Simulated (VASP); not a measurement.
# Sn16HSe16 (a cell with a defect) in VASP: electric field gradients with PBE

Aim: the electric field gradients of Sn16HSe16 (a cell with a defect) with PBE.

Program: VASP 6.6.1. These are calculated values, not measurements. Logs are shortened: lines on timing, memory, paths and dates and some standing lists are left out, and cuts for length are marked.

## (1) The cell of the first run

The cell holds a defect, 33 atoms: a = 11.812 Å, b = 8.416 Å, c = 9.117 Å, α = 90.00°, β = 90.00°, γ = 90.00°.

## (2) Electric field gradients, PBE, collinear spin

Input file INCAR:

```
  PREC = Accurate
  ENCUT = 400
  EDIFF = 1E-8
  ISMEAR = 0
  SIGMA = 0.01
  LREAL = False
  LASPH = True
  NELM = 200
  ALGO = Normal
  ISIF = 2
  LWAVE = False
  LCHARG = False
  ISPIN = 2
  MAGMOM = 0.01 0.01 0.1 0.01 0.01 0 0.01 0.01 0.01 0.01 0.01 0.02 0.01 0.01 0.01 0.01 0.01 0.02 0 0.01 0 0 0 0.01 0 0.01 0.04 0.01 0.02 0.01 0 0 0.05
  LORBIT = 11
  NUPDOWN = 1.0
  GGA = PE
  LEFG = True
  NBANDS = 186
  GGA_COMPAT = False
```

Input file KPOINTS:

```
Automatic mesh
0
Gamma
  1 1 1
  0.25 0.25 0.25
```

Input file POSCAR:

```
Sn16HSe16
1.0
   11.8119576360      0.0000000000      0.0000000000
    0.0000000000      8.4159686960      0.0000000000
    0.0000000000      0.0000000000      9.1172328878
Sn Se H
16 16 1
Direct
    0.6218611100      0.3750000000      0.1924947000
    0.8781388900      0.1250000000      0.4424947000
    0.3781388900      0.1250000000      0.3075053000
    0.1218611100      0.3750000000      0.0575053000
    0.6218611100      0.3750000000      0.6924947000
    0.8781388900      0.1250000000      0.9424947000
    0.3781388900      0.1250000000      0.8075053000
    0.1218611100      0.3750000000      0.5575053000
    0.6218611100      0.8750000000      0.1924947000
    0.8781388900      0.6250000000      0.4424947000
    0.3781388900      0.6250000000      0.3075053000
    0.1218611100      0.8750000000      0.0575053000
    0.6218611100      0.8750000000      0.6924947000
    0.8781388900      0.6250000000      0.9424947000
    0.3781388900      0.6250000000      0.8075053000
    0.1218611100      0.8750000000      0.5575053000
    0.1451485700      0.1250000000      0.2619383700
    0.6451485700      0.1250000000      0.4880616300
    0.3548514300      0.3750000000      0.0119383700
    0.8548514300      0.3750000000      0.2380616300
    0.1451485700      0.1250000000      0.7619383700
    0.6451485700      0.1250000000      0.9880616300
    0.3548514300      0.3750000000      0.5119383700
    0.8548514300      0.3750000000      0.7380616300
    0.1451485700      0.6250000000      0.2619383700
    0.6451485700      0.6250000000      0.4880616300
    0.3548514300      0.8750000000      0.0119383700
    0.8548514300      0.8750000000      0.2380616300
    0.1451485700      0.6250000000      0.7619383700
    0.6451485700      0.6250000000      0.9880616300
    0.3548514300      0.8750000000      0.5119383700
    0.8548514300      0.8750000000      0.7380616300
    0.3355350000      0.5086420000      0.6076920000
```

Potentials or basis: VASP PAW PBE potentials, release 64 (Sn_d, Se, H).

Run with:

```
$ cat potpaw_PBE.64/Sn_d/POTCAR potpaw_PBE.64/Se/POTCAR potpaw_PBE.64/H/POTCAR > POTCAR
$ mpirun -np 1 vasp_std > vasp.out
```

OUTCAR:

```text
PREC = Accurate
   ENCUT = 400
   EDIFF = 1E-8
   ISMEAR = 0
   LREAL = False
   LASPH = True
   NELM = 200
   ISIF = 2
   ISPIN = 2
   LORBIT = 11
   NUPDOWN = 1.0
   GGA = PE

 ion  position               nearest neighbor table
   1  0.622  0.375  0.192-  20 2.78  22 2.82  30 2.82  11 3.72   3 3.72
   2  0.878  0.125  0.442-  18 2.78  20 2.82  28 2.82  16 3.72   8 3.72
   3  0.378  0.125  0.308-  17 2.78  23 2.82  31 2.82   9 3.72   1 3.72
   4  0.122  0.375  0.058-  19 2.78  17 2.82  25 2.82  14 3.72   6 3.72
   5  0.622  0.375  0.692-  24 2.78  18 2.82  26 2.82  15 3.72   7 3.72
   6  0.878  0.125  0.942-  22 2.78  24 2.82  32 2.82  12 3.72   4 3.72
   7  0.378  0.125  0.808-  21 2.78  19 2.82  27 2.82  13 3.72   5 3.72
   8  0.122  0.375  0.558-  23 2.78  21 2.82  29 2.82  10 3.72   2 3.72
   9  0.622  0.875  0.192-  28 2.78  22 2.82  30 2.82  11 3.72   3 3.72
  10  0.878  0.625  0.442-  26 2.78  20 2.82  28 2.82  16 3.72   8 3.72
  11  0.378  0.625  0.308-  25 2.78  23 2.82  31 2.82   9 3.72   1 3.72
  12  0.122  0.875  0.058-  27 2.78  25 2.82  17 2.82  14 3.72   6 3.72
  13  0.622  0.875  0.692-  32 2.78  26 2.82  18 2.82  15 3.72   7 3.72
  14  0.878  0.625  0.942-  30 2.78  24 2.82  32 2.82  12 3.72   4 3.72
  15  0.378  0.625  0.808-  33 2.13  29 2.78  19 2.82  27 2.82   5 3.72  13 3.72
  16  0.122  0.875  0.558-  31 2.78  29 2.82  21 2.82  10 3.72   2 3.72
  17  0.145  0.125  0.262-   3 2.78   4 2.82  12 2.82
  18  0.645  0.125  0.488-   2 2.78   5 2.82  13 2.82
  19  0.355  0.375  0.012-   4 2.78   7 2.82  15 2.82
  20  0.855  0.375  0.238-   1 2.78   2 2.82  10 2.82
  21  0.145  0.125  0.762-   7 2.78   8 2.82  16 2.82
  22  0.645  0.125  0.988-   6 2.78   1 2.82   9 2.82
  23  0.355  0.375  0.512-  33 1.44   8 2.78  11 2.82   3 2.82
  24  0.855  0.375  0.738-   5 2.78   6 2.82  14 2.82
  25  0.145  0.625  0.262-  11 2.78   4 2.82  12 2.82
  26  0.645  0.625  0.488-  10 2.78   5 2.82  13 2.82
  27  0.355  0.875  0.012-  12 2.78   7 2.82  15 2.82
  28  0.855  0.875  0.238-   9 2.78   2 2.82  10 2.82
  29  0.145  0.625  0.762-  15 2.78   8 2.82  16 2.82
  30  0.645  0.625  0.988-  14 2.78   9 2.82   1 2.82
  31  0.355  0.875  0.512-  16 2.78  11 2.82   3 2.82
  32  0.855  0.875  0.738-  13 2.78   6 2.82  14 2.82
  33  0.336  0.509  0.608-  23 1.44  15 2.13

  LATTYP: Found a simple orthorhombic cell.
 ALAT       =     8.4159686960
 B/A-ratio  =     1.0833254278
 C/A-ratio  =     1.4035172970

  Lattice vectors:

 A1 = (   0.0000000000,   8.4159686960,   0.0000000000)
 A2 = (   0.0000000000,   0.0000000000,   9.1172328878)
 A3 = (  11.8119576360,   0.0000000000,   0.0000000000)

Analysis of symmetry for initial positions (statically):
=====================================================================
 Subroutine PRICEL returns:
 Original cell was already a primitive cell.

 Routine SETGRP: Setting up the symmetry group for a
 simple orthorhombic supercell.
[... 1660 lines left out ...]
      1.43942      3.15599      0.52429        -0.087322     -0.006464     -0.088622
      7.34540      3.15599      6.31364         0.041683      0.005059      0.083190
     10.37254      1.05200      8.59294         0.032910     -0.003530      0.056808
[... 25 lines left out ...]
     10.09747      7.36397      6.72908         0.007336     -0.008839     -0.066191
      3.96333      4.28072      5.54047        -0.225376      1.908668      1.597260
 -----------------------------------------------------------------------------------
    total drift:                               -0.000059      0.000013     -0.000053

  FREE ENERGIE OF THE ION-ELECTRON SYSTEM (eV)
  ---------------------------------------------------
  free  energy   TOTEN  =      -132.8830072113 eV

  energy  without entropy=     -132.8830072113  energy(sigma->0) =     -132.88300721

 Electric field gradients (V/A^2)
---------------------------------------------------------------------
 ion       V_xx      V_yy      V_zz      V_xy      V_xz      V_yz
---------------------------------------------------------------------
   1     -50.524    31.851    18.673     0.133    65.150     3.016
   2     -49.987    31.743    18.244    -0.476   -63.407    -3.113
   3     -18.256    -3.110    21.366    19.458    73.606   -65.459
   4     -49.739    31.192    18.547     3.368   -64.412     2.579
   5     -58.962    34.496    24.466     1.082    61.456    -0.392
   6     -56.172    35.563    20.609    -0.053   -62.427    -1.371
[... 25 lines left out ...]
  32     -18.644    25.587    -6.943     0.251    39.160     1.661
  33     -10.215     7.695     2.520    -3.105    -2.315    15.190
---------------------------------------------------------------------

 Electric field gradients after diagonalization (V/A^2)
 (convention: |V_zz| > |V_xx| > |V_yy|)
----------------------------------------------------------------------
 ion       V_xx      V_yy      V_zz     asymmetry (V_yy - V_xx)/ V_zz
----------------------------------------------------------------------
   1      58.109    31.600   -89.709       0.296
   2      56.370    31.537   -87.907       0.282
   3      97.263     9.558  -106.821       0.821
   4      57.314    31.332   -88.646       0.293
   5      57.029    34.505   -91.534       0.246
   6      55.574    35.498   -91.072       0.220
[... 25 lines left out ...]
  32      27.744    24.655   -52.399       0.059
  33     -10.802   -10.193    20.995       0.029
----------------------------------------------------------------------

           NMR quadrupolar parameters

 Cq : quadrupolar parameter    Cq=e*Q*V_zz/h
 eta: asymmetry parameters     (V_yy - V_xx)/ V_zz
 Q  : nuclear electric quadrupole moment in mb (millibarn)
----------------------------------------------------------------------
 ion       Cq(MHz)       eta       Q (mb)
----------------------------------------------------------------------
   1      -0.217       0.296       1.000
   2      -0.213       0.282       1.000
   3      -0.258       0.821       1.000
   4      -0.214       0.293       1.000
   5      -0.221       0.246       1.000
   6      -0.220       0.220       1.000
[... 25 lines left out ...]
  32      -0.127       0.059       1.000
  33       0.051       0.029       1.000
----------------------------------------------------------------------

 total charge

# of ion       s       p       d       tot
------------------------------------------
    1        1.348   0.732   9.986  12.066
    2        1.350   0.730   9.986  12.066
    3        1.346   0.766   9.981  12.093
    4        1.351   0.730   9.986  12.067
    5        1.347   0.736   9.986  12.069
    6        1.350   0.730   9.986  12.066
[... 25 lines left out ...]
   32        1.472   2.314   0.022   3.808
   33        0.569   0.037   0.000   0.606
--------------------------------------------------
tot         45.735  48.859 160.196 254.790

 magnetization (x)

# of ion       s       p       d       tot
------------------------------------------
    1        0.001   0.004   0.000   0.005
    2        0.001   0.003   0.000   0.005
    3       -0.000   0.151   0.002   0.152
    4        0.000   0.010   0.000   0.011
    5        0.005   0.007   0.000   0.013
    6        0.001   0.004   0.000   0.005
[... 25 lines left out ...]
   32        0.000   0.002   0.000   0.003
   33        0.043   0.001   0.000   0.043
--------------------------------------------------
tot          0.111   0.369   0.040   0.520
```

OSZICAR:

```text
N       E                     dE             d eps       ncg     rms          rms(c)
DAV:   1     0.402625440054E+04    0.40263E+04   -0.11722E+05  2992   0.186E+03
DAV:   2     0.706179234496E+03   -0.33201E+04   -0.32600E+04  2976   0.560E+02
DAV:   3    -0.438203665644E+02   -0.75000E+03   -0.71265E+03  3320   0.224E+02
DAV:   4    -0.131673843735E+03   -0.87853E+02   -0.85121E+02  3520   0.710E+01
DAV:   5    -0.135873131240E+03   -0.41993E+01   -0.41460E+01  3368   0.146E+01    0.137E+01
DAV:   6    -0.132918073952E+03    0.29551E+01   -0.72963E+00  3816   0.687E+00    0.824E+00
DAV:   7    -0.132905299873E+03    0.12774E-01   -0.35934E+00  3928   0.398E+00    0.305E+00
DAV:   8    -0.132874384253E+03    0.30916E-01   -0.42297E-01  3712   0.217E+00    0.139E+00
DAV:   9    -0.132882487597E+03   -0.81033E-02   -0.51370E-02  3360   0.693E-01    0.491E-01
DAV:  10    -0.132882293101E+03    0.19450E-03   -0.13147E-02  4088   0.358E-01    0.231E-01
DAV:  11    -0.132882836221E+03   -0.54312E-03   -0.29728E-03  3704   0.147E-01    0.101E-01
DAV:  12    -0.132882998691E+03   -0.16247E-03   -0.59734E-04  3784   0.681E-02    0.400E-02
DAV:  13    -0.132882998399E+03    0.29195E-06   -0.10521E-04  3784   0.269E-02    0.179E-02
DAV:  14    -0.132883005944E+03   -0.75447E-05   -0.28299E-05  3400   0.165E-02    0.779E-03
DAV:  15    -0.132883007732E+03   -0.17880E-05   -0.60002E-06  3872   0.664E-03    0.378E-03
DAV:  16    -0.132883007241E+03    0.49020E-06   -0.15264E-06  3928   0.311E-03    0.162E-03
DAV:  17    -0.132883007221E+03    0.20176E-07   -0.23000E-07  3168   0.138E-03    0.687E-04
DAV:  18    -0.132883007211E+03    0.99681E-08   -0.37443E-08  2592   0.541E-04
   1 F= -.13288301E+03 E0= -.13288301E+03  d E =-.131428E-30  mag=     1.0000
```

Run time: 75 min. Hardware: 1 thread of Intel Xeon 8259CL, shared host; peak memory 1.2 GiB.

What came out:

| Quantity | Value |
| --- | --- |
| Free energy | -132.8830 eV |
| Pressure | 0.7 GPa |
| Largest force | 2.499 eV/Å |
| Net moment | 1.00 μB per cell |
| Site moments | Sn +0.01, +0.15, +0.02, +0.06 (each value once); Se +0.01, +0.00, +0.03, +0.02 (each value once); H +0.04 μB |
| Largest electric field gradient by atom | Sn -89.7, -87.9, -106.8, -88.6, -91.5, -91.1, -88.4, -77.9, -90.3, -90.8, -92.9, -84.0, -86.8, -92.7, +78.7, -84.5; Se -56.4, -55.3, -58.7, -52.1, -52.5, -52.8, +200.3, -48.1, -55.6, -50.8, -57.4, -57.1, -54.8, -62.1, -52.4 (each value once); H +21.0 V/Å² |
| Valence electrons inside the program's atomic spheres | Sn 12.07, 12.09, 12.06, 12.11 (each value once); Se 3.81, 3.94, 3.80 (each value once); H 0.61 |

Forces on the atoms (eV/Å):
```
Sn  -0.016  0.001  0.028
Sn   0.043  0.003  0.040
Sn   0.110 -0.738 -0.679
Sn  -0.087 -0.006 -0.089
Sn   0.042  0.005  0.083
Sn   0.033 -0.004  0.057
Sn   0.064 -0.079  0.069
Sn  -0.646 -0.105  0.006
Sn  -0.133  0.040  0.065
Sn   0.048  0.014  0.041
Sn   0.098  0.327 -0.430
Sn  -0.088 -0.007 -0.049
Sn  -0.059 -0.017  0.091
Sn   0.053  0.012  0.065
Sn   0.287  0.372  0.513
Sn  -0.102 -0.001 -0.110
Se   0.048 -0.001  0.096
Se  -0.027  0.011 -0.064
Se   0.018 -0.009  0.017
Se   0.000 -0.016 -0.068
Se   0.016  0.035  0.045
Se  -0.004  0.017 -0.045
Se   0.564 -1.697 -1.243
Se  -0.003  0.005 -0.058
Se   0.034 -0.010  0.107
Se  -0.019 -0.007 -0.046
Se   0.030  0.102  0.138
Se   0.045  0.018 -0.042
Se  -0.141 -0.056  0.037
Se  -0.026 -0.048 -0.088
Se   0.038 -0.059 -0.017
Se   0.007 -0.009 -0.066
H   -0.225  1.909  1.597
```

Stress tensor (GPa, compression positive):
```
 0.13  0.02 -0.06
 0.02  0.75  0.70
-0.06  0.70  1.15
```

Electric field gradients, principal values (V/Å²):
| atom | least | middle | greatest (by size) |
| --- | --- | --- | --- |
| 1 Sn | 31.600 | 58.109 | -89.709 |
| 2 Sn | 31.537 | 56.370 | -87.907 |
| 3 Sn | 9.558 | 97.263 | -106.821 |
| 4 Sn | 31.332 | 57.314 | -88.646 |
| 5 Sn | 34.505 | 57.029 | -91.534 |
| 6 Sn | 35.498 | 55.574 | -91.072 |
| 7 Sn | 28.228 | 60.162 | -88.390 |
| 8 Sn | 14.746 | 63.156 | -77.903 |
| 9 Sn | 29.794 | 60.501 | -90.295 |
| 10 Sn | 32.791 | 57.969 | -90.760 |
| 11 Sn | 27.728 | 65.165 | -92.893 |
| 12 Sn | 27.934 | 56.115 | -84.048 |
| 13 Sn | 29.092 | 57.699 | -86.790 |
| 14 Sn | 37.808 | 54.887 | -92.695 |
| 15 Sn | -16.069 | -62.600 | 78.669 |
| 16 Sn | 25.355 | 59.143 | -84.498 |
| 17 Se | 24.522 | 31.887 | -56.409 |
| 18 Se | 25.953 | 29.309 | -55.262 |
| 19 Se | 23.720 | 34.965 | -58.684 |
| 20 Se | 25.349 | 26.796 | -52.145 |
| 21 Se | 24.025 | 28.477 | -52.502 |
| 22 Se | 25.100 | 27.713 | -52.813 |
| 23 Se | -62.415 | -137.850 | 200.266 |
| 24 Se | 20.655 | 27.492 | -48.147 |
| 25 Se | 23.590 | 32.008 | -55.598 |
| 26 Se | 23.270 | 27.553 | -50.823 |
| 27 Se | 24.892 | 32.522 | -57.414 |
| 28 Se | 26.899 | 28.688 | -55.586 |
| 29 Se | 21.933 | 35.214 | -57.146 |
| 30 Se | 24.514 | 30.288 | -54.801 |
| 31 Se | 23.728 | 38.383 | -62.111 |
| 32 Se | 24.655 | 27.744 | -52.399 |
| 33 H | -10.193 | -10.802 | 20.995 |

Caveat: the k points lie up to 0.37 Å⁻¹ apart; without QUAD_EFG the Cq values of the log hold for a quadrupole moment of 1 mb, not for the nuclei; the total moment is fixed, so each spin has its own Fermi level and the state may be an excited one.
